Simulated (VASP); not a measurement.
# BiTe (Immm) in VASP: further runs

The runs below take BiTe through single point, with PBE.

All numbers are computed with VASP 6.6.1; they aren't measurements. Logs are shortened: lines on timing, memory, paths and dates and some standing lists are left out, and cuts for length are marked.

### Step 1. The cell of the first run

It takes space group Immm (No. 71, orthorhombic). Conventional cell: a = 4.346 Å, b = 4.804 Å, c = 6.470 Å, α = 90.00°, β = 90.00°, γ = 90.00°. Within 4.4 Å of Bi (site symmetry mmm) lie 6 Te at 3.23 to 3.24 Å and 2 Bi at 4.35 Å. Within 4.4 Å of Te (site symmetry mmm) lie 6 Bi at 3.23 to 3.24 Å and 2 Te at 4.35 Å.

### Step 2. Single point, PBE (strain -0.1000 x Voigt [0, 0, 0, 0, 0, 1])

The input, INCAR:

```
SYSTEM = BiTe
ALGO = Normal ; EDIFF = 1E-7
ENCUT = 520 ; GGA = PE
ISIF = 2 ; ISMEAR = 0
LASPH = .TRUE. ; LCHARG = .FALSE.
LREAL = .FALSE. ; LWAVE = .FALSE.
NBANDS = 18 ; NELM = 100
PREC = Accurate ; SIGMA = 0.15
```

The input, KPOINTS:

```
k-points
0
G
  14 14 14
  0 0 0
```

The input, POSCAR:

```
BiTe
1.0
   -0.1617500000      3.2350000000      3.2350000000
    3.2350000000     -0.1617500000      3.2350000000
    3.0732500000      3.0732500000      0.0000000000
Bi Te
1 1
Direct
    0.0000000000      0.0000000000      0.0000000000
    0.5000000000      0.5000000000      0.5000000000
```

Potentials or basis: VASP PAW PBE potentials, release 64 (Bi_d, Te).

On the command line:

```sh
$ cat potpaw_PBE.64/Bi_d/POTCAR potpaw_PBE.64/Te/POTCAR > POTCAR
$ mpirun -np 1 vasp_std > vasp.out
```

OUTCAR:

```text
SYSTEM = BiTe
   EDIFF = 1E-7
   ENCUT = 520
   GGA = PE
   ISIF = 2
   ISMEAR = 0
   LASPH = .TRUE.
   LREAL = .FALSE.
   NELM = 100
   PREC = Accurate

 ion  position               nearest neighbor table
   1  0.000  0.000  0.000-   2 3.23   2 3.23   2 3.24   2 3.24   2 3.24   2 3.24
   2  0.500  0.500  0.500-   1 3.23   1 3.23   1 3.24   1 3.24   1 3.24   1 3.24

  LATTYP: Found a body centered orthorhombic cell.
 ALAT       =     4.3462318306
 B/A-ratio  =     1.1052631579
 C/A-ratio  =     1.4886458551

  Lattice vectors:

 A1 = (   0.1617500000,  -3.2350000000,  -3.2350000000)
 A2 = (  -0.1617500000,   3.2350000000,  -3.2350000000)
 A3 = (   3.2350000000,  -0.1617500000,   3.2350000000)

Analysis of symmetry for initial positions (statically):
=====================================================================
 Subroutine PRICEL returns:
 Original cell was already a primitive cell.

 Routine SETGRP: Setting up the symmetry group for a
 body centered orthorhombic supercell.

 Subroutine GETGRP returns: Found  8 space group operations
 (whereof  8 operations were pure point group operations)
 out of a pool of  8 trial point group operations.

The static configuration has the point symmetry D_2h.

Analysis of symmetry for dynamics (positions and initial velocities):
=====================================================================
 Subroutine PRICEL returns:
 Original cell was already a primitive cell.

 Routine SETGRP: Setting up the symmetry group for a
 body centered orthorhombic supercell.

 Subroutine GETGRP returns: Found  8 space group operations
 (whereof  8 operations were pure point group operations)
 out of a pool of  8 trial point group operations.

The dynamic configuration has the point symmetry D_2h.

 Subroutine INISYM returns: Found  8 space group operations
 (whereof  8 operations are pure point group operations),
 and found     1 'primitive' translations

----------------------------------------------------------------------------------------

                                     Primitive cell

  volume of cell :      67.5407

  direct lattice vectors                    reciprocal lattice vectors
    -0.161750000  3.235000000  3.235000000    -0.147199529  0.147199529  0.154559505
     3.235000000 -0.161750000  3.235000000     0.147199529 -0.147199529  0.154559505
     3.073250000  3.073250000  0.000000000     0.162694216  0.162694216 -0.154559505

  length of vectors
     4.577839344  4.577839344  4.346231831     0.259275998  0.259275998  0.277177663

  position of ions in fractional coordinates (direct lattice)
     0.000000000  0.000000000  0.000000000
     0.500000000  0.500000000  0.500000000

  ion indices of the primitive-cell ions
   primitive index   ion index
                 1           1
                 2           2

----------------------------------------------------------------------------------------

 KPOINTS: k-points

Automatic generation of k-mesh.
 Grid dimensions read from file:
 generate k-points for:   14   14   14

 Generating k-lattice:

  Cartesian coordinates                     Fractional coordinates (reciprocal lattice)
    -0.010514252  0.010514252  0.011039965     0.071428571  0.000000000  0.000000000
     0.010514252 -0.010514252  0.011039965     0.000000000  0.071428571  0.000000000
     0.011621015  0.011621015 -0.011039965    -0.000000000 -0.000000000  0.071428571

  Length of vectors
     0.018519714  0.018519714  0.019798404

  Shift w.r.t. Gamma in fractional coordinates (k-lattice)
     0.000000000  0.000000000  0.000000000

 Subroutine IBZKPT returns following result:
 ===========================================

 Found    428 irreducible k-points:

 Following reciprocal coordinates:
            Coordinates               Weight
  0.000000  0.000000  0.000000      1.000000
  0.071429 -0.000000  0.000000      4.000000
  0.142857 -0.000000  0.000000      4.000000
  0.214286 -0.000000  0.000000      4.000000
  0.285714 -0.000000  0.000000      4.000000
  0.357143 -0.000000  0.000000      4.000000
[... 16 lines left out ...]
  0.214286  0.142857  0.000000      4.000000
  0.285714  0.142857  0.000000      4.000000
 [... further k-points ...]
   k-points           NKPTS =    428   k-points in BZ     NKDIM =    428   number of bands    NBANDS=     18
   number of dos      NEDOS =    301   number of ions     NIONS =      2
   total plane-waves  NPLWV =  41472
   dimension x,y,z NGX =    36 NGY =   36 NGZ =   32
   dimension x,y,z NGXF=    72 NGYF=   72 NGZF=   64
   ions per type =               1   1
   NGX,Y,Z   is equivalent  to a cutoff of  13.07, 13.07, 12.24 a.u.
   NGXF,Y,Z  is equivalent  to a cutoff of  26.15, 26.15, 24.48 a.u.
 SYSTEM =  BiTe
   PREC   = accura    normal or accurate (medium, high low for compatibility)
   ISTART =      0    job   : 0-new  1-cont  2-samecut
   ICHARG =      2    charge: 1-file 2-atom 10-const
   ISPIN  =      1    spin polarized calculation?
   LNONCOLLINEAR =      F non collinear calculations
   LSORBIT =      F    spin-orbit coupling
   LASPH  =      T    aspherical Exc in radial PAW
   ENCUT  =  520.0 eV  38.22 Ry    6.18 a.u.   8.51  8.51  8.08*2*pi/ulx,y,z
   NELM   =    100;   NELMIN=  2; NELMDL= -5     # of ELM steps
   EDIFF  = 0.1E-06   stopping-criterion for ELM
   LREAL  =      F    real-space projection
   EDIFFG = 0.1E-05   stopping-criterion for IOM
   NSW    =      0    number of steps for IOM
   IBRION =     -1    ionic relax: 0-MD 1-quasi-New 2-CG
   NFREE  =      0    steps in history (QN), initial steepest desc. (CG)
   ISIF   =      2    stress and relaxation
   ISYM   =      2    0-nonsym 1-usesym 2-fastsym
   POTIM  = 0.5000    time-step for ionic-motion
   TEBEG  =    0.0;   TEEND  =   0.0 temperature during run
   PSTRESS=    0.0 pullay stress
   NELECT =      21.0000    total number of electrons
   NUPDOWN=      -1.0000    fix difference up-down
   EMIN   =  10.00;   EMAX   =-10.00  energy-range for DOS
   EFERMI =   0.00;   METHOD = LEGACY
   ISMEAR =     0;   SIGMA  =   0.15  broadening in eV -4-tet -1-fermi 0-gaus
   EFERMI_NEDOS =   21; number of points for ismear=-14 and -15
   IALGO  =     38    algorithm
   IMIX   =      4    mixing-type and parameters
     AMIX     =   0.40;   BMIX     =  1.00
     AMIX_MAG =   1.60;   BMIX_MAG =  1.00
  volume/ion in A,a.u.               =      33.77       227.89
  Fermi-wavevector in a.u.,A,eV,Ry     =   1.109071  2.095840 16.735689  1.230038
  Thomas-Fermi vector in A             =   2.245606
   LORBIT       =      0    0 simple, 1 ext, 2 COOP (PROOUT), +10 PAW based schemes
   GGA     = PE    functional components
   LHFCALC =     F    Hartree Fock is set to
   AEXX    =    0.0000 exact exchange contribution
   IVDW    =     0    specifies the selected vdW correction
   LEPSILON=     F    determine dielectric tensor
   LRPA    =     F    only Hartree local field effects (RPA)
 non-spin polarized calculation
 Gauss-broadening in eV      SIGMA  =   0.15
  energy-cutoff  :      520.00
  volume of cell :       67.54
 maximum number of plane-waves:      1836
 NGX is ok and might be reduce to    36

 number of electron      21.0000003 magnetization

 Free energy of the ion-electron system (eV)
  ---------------------------------------------------
  ext. energy  EPLUGINS =         0.00000000
  ---------------------------------------------------
  free energy    TOTEN  =        -7.18000573 eV

  energy without entropy =       -7.16234120  energy(sigma->0) =       -7.17117347

 E-fermi :   6.6888     XC(G=0):  -9.4517

 val. band max:        6.6861868318   @ k =  -0.2143   0.0000   0.3571
 cond. band min:       6.6949956614   @ k =  -0.2143   0.2143   0.0000
 fundamental gap:      0.0088088296
 Fermi energy:         6.6887714851

 k-point     1 :       0.0000    0.0000    0.0000
  band No.  band energies     occupation
      1     -16.4981      2.00000
      2     -16.4977      2.00000
      3     -16.4974      2.00000
      4     -16.4924      2.00000
      5     -16.4860      2.00000
      6      -6.8492      2.00000
[... 10 lines left out ...]
     17      12.8290      0.00000
     18      13.3235      0.00000

 k-point     2 :       0.0714   -0.0000    0.0000
  band No.  band energies     occupation
      1     -16.4980      2.00000
      2     -16.4978      2.00000
      3     -16.4971      2.00000
      4     -16.4926      2.00000
      5     -16.4858      2.00000
      6      -6.8056      2.00000
[... 10 lines left out ...]
     17      13.1271      0.00000
     18      13.5701      0.00000

 k-point     3 :       0.1429   -0.0000    0.0000
  band No.  band energies     occupation
      1     -16.4981      2.00000
      2     -16.4980      2.00000
      3     -16.4964      2.00000
      4     -16.4931      2.00000
      5     -16.4852      2.00000
      6      -6.6753      2.00000
[... 10 lines left out ...]
     17      13.8742      0.00000
     18      14.2563      0.00000

 k-point     4 :       0.2143   -0.0000    0.0000
  band No.  band energies     occupation
      1     -16.4985      2.00000
      2     -16.4980      2.00000
      3     -16.4954      2.00000
      4     -16.4936      2.00000
      5     -16.4841      2.00000
      6      -6.4598      2.00000
[... 375 lines left out ...]
      4     -16.4938      2.00000
      5     -16.4844      2.00000
      6      -6.6094      2.00000
[... 10 lines left out ...]
     17      13.2538      0.00000
     18      13.6393      0.00000

 k-point    23 :       0.2143    0.1429    0.0000
  band No.  band energies     occupation
      1     -16.5003      2.00000
      2     -16.4967      2.00000
      3     -16.4946      2.00000
      4     -16.4940      2.00000
      5     -16.4835      2.00000
      6      -6.4501      2.00000
[... 10 lines left out ...]
     17      13.6471      0.00000
     18      13.9810      0.00000

 k-point    24 :       0.2857    0.1429    0.0000
  band No.  band energies     occupation
      1     -16.5009      2.00000
      2     -16.4969      2.00000
      3     -16.4952      2.00000
      4     -16.4928      2.00000
      5     -16.4823      2.00000
      6      -6.2102      2.00000
[... 10 lines left out ...]
     17      14.4187      0.00000
     18      14.7013      0.00000

 [... further k-points ...]

------------------------ aborting loop because EDIFF is reached ----------------------------------------

  FORCE on cell =-STRESS in cart. coord.  units (eV):
  Direction    XX          YY          ZZ          XY          YZ          ZX
  --------------------------------------------------------------------------------------
  -------------------------------------------------------------------------------------
  Total        0.2404496      0.2404496      0.2995707     -0.0395155      0.0000000      0.0000000
  in kB        5.7038611      5.7038611      7.1063092     -0.9373725      0.0000000      0.0000000
  external PRESSURE =       6.1713438 kB  Pullay stress =       0.0000000 kB

 VOLUME and BASIS-vectors are now :
 -----------------------------------------------------------------------------
  energy-cutoff  :      520.00
  volume of cell :       67.54
      direct lattice vectors                 reciprocal lattice vectors
    -0.161750000  3.235000000  3.235000000    -0.147199529  0.147199529  0.154559505
     3.235000000 -0.161750000  3.235000000     0.147199529 -0.147199529  0.154559505
     3.073250000  3.073250000  0.000000000     0.162694216  0.162694216 -0.154559505

 POSITION                                       TOTAL-FORCE (eV/Angst)
 -----------------------------------------------------------------------------------
      0.00000      0.00000      0.00000        -0.000000      0.000000     -0.000000
      3.07325      3.07325      3.23500         0.000000      0.000000      0.000000
 -----------------------------------------------------------------------------------
    total drift:                               -0.000000      0.000000      0.000000

  FREE ENERGIE OF THE ION-ELECTRON SYSTEM (eV)
  ---------------------------------------------------
  free  energy   TOTEN  =        -7.1800057318 eV

  energy  without entropy=       -7.1623412000  energy(sigma->0) =       -7.17117347
```

It took 3.4 min on 1 thread of Intel Xeon 6975P-C (Granite Rapids), shared host; peak memory 0.6 GiB.

What came out:

```yaml
Free_energy: -7.1800 eV
Pressure: 0.6 GPa
Band_gap_on_the_k_mesh: zero (an odd number of electrons rules out a gap without spin polarisation)
```

Stress tensor (GPa, compression positive):
```
 0.57 -0.09  0.00
-0.09  0.57  0.00
 0.00  0.00  0.71
```

Caveat: the cell differs from its parent crystal (strain -0.1000 x Voigt [0, 0, 0, 0, 0, 1]); spin-orbit coupling is left out, which moves the levels of the heavy elements; an odd number of electrons without spin polarisation forces a metal; a magnetic or distorted state may lie lower.

### Step 3. Single point, PBE (strain +0.0750 x Voigt [0, 0, 0, 0, 0, 1])

The input, INCAR:

```
SYSTEM = BiTe
PREC     = Accurate       ! precision mode
ENCUT    = 520            ! plane-wave cutoff, eV
EDIFF    = 1E-6           ! SCF threshold, eV
ISMEAR   = 0              ! smearing method
SIGMA    = 0.15           ! smearing width, eV
LREAL    = .False.        ! projectors in reciprocal space
LASPH    = .True.         ! aspherical terms in the spheres
NELM     = 80             ! most SCF steps
ALGO     = Normal         ! electronic algorithm
ISIF     = 2              ! what is computed and relaxed
LWAVE    = .False.        ! write WAVECAR
LCHARG   = .True.         ! write CHGCAR
GGA      = PE             ! functional
LELF     = .True.         ! ELF
LVHAR    = .True.       
NBANDS   = 18             ! bands
```

The input, KPOINTS:

```
Automatic mesh
0
Gamma
  14 14 14
  0 0 0
```

The input, POSCAR:

```
BiTe
1.0
    0.1213125000      3.2350000000      3.2350000000
    3.2350000000      0.1213125000      3.2350000000
    3.3563125000      3.3563125000      0.0000000000
Bi Te
1 1
Direct
    0.0000000000      0.0000000000      0.0000000000
    0.5000000000      0.5000000000      0.5000000000
```

Potentials or basis: VASP PAW PBE potentials, release 64 (Bi_d, Te).

On the command line:

```sh
$ cat potpaw_PBE.64/Bi_d/POTCAR potpaw_PBE.64/Te/POTCAR > POTCAR
$ mpirun -np 1 vasp_std > vasp.out
```

Run time: 3.2 min. Hardware: 1 thread of Intel Xeon 6975P-C (Granite Rapids), shared host; peak memory 0.61 GiB.

The run converged. Its results:

| Quantity | Value |
| --- | --- |
| Free energy | -7.1797 eV |
| Pressure | 0.6 GPa |
| Band gap on the k mesh | zero (an odd number of electrons rules out a gap without spin polarisation) |

Levels at points of the mesh, in eV from the Fermi level:
```tsv
k point	band 7	band 8	band 9	band 10	band 11	band 12	band 13	band 14
(0.00, 0.00, 0.00)	-8.16	-2.87	-2.57	-2.20	2.04	2.14	2.31	4.24
(0.50, 0.00, 0.00)	-11.20	-2.10	-2.03	-1.69	-1.09	-0.86	-0.60	7.34
(0.50, 0.50, 0.00)	-9.99	-5.67	-4.36	-3.64	2.28	3.46	3.76	4.93
(0.00, 0.00, 0.50)	-11.33	-1.93	-1.70	-1.44	-0.80	-0.46	-0.35	7.09
(0.50, 0.00, 0.50)	-9.96	-5.67	-4.02	-4.02	2.23	3.44	3.59	4.86
```

Caveat: the cell differs from its parent crystal (strain +0.0750 x Voigt [0, 0, 0, 0, 0, 1]); spin-orbit coupling is left out, which moves the levels of the heavy elements; an odd number of electrons without spin polarisation forces a metal; a magnetic or distorted state may lie lower.
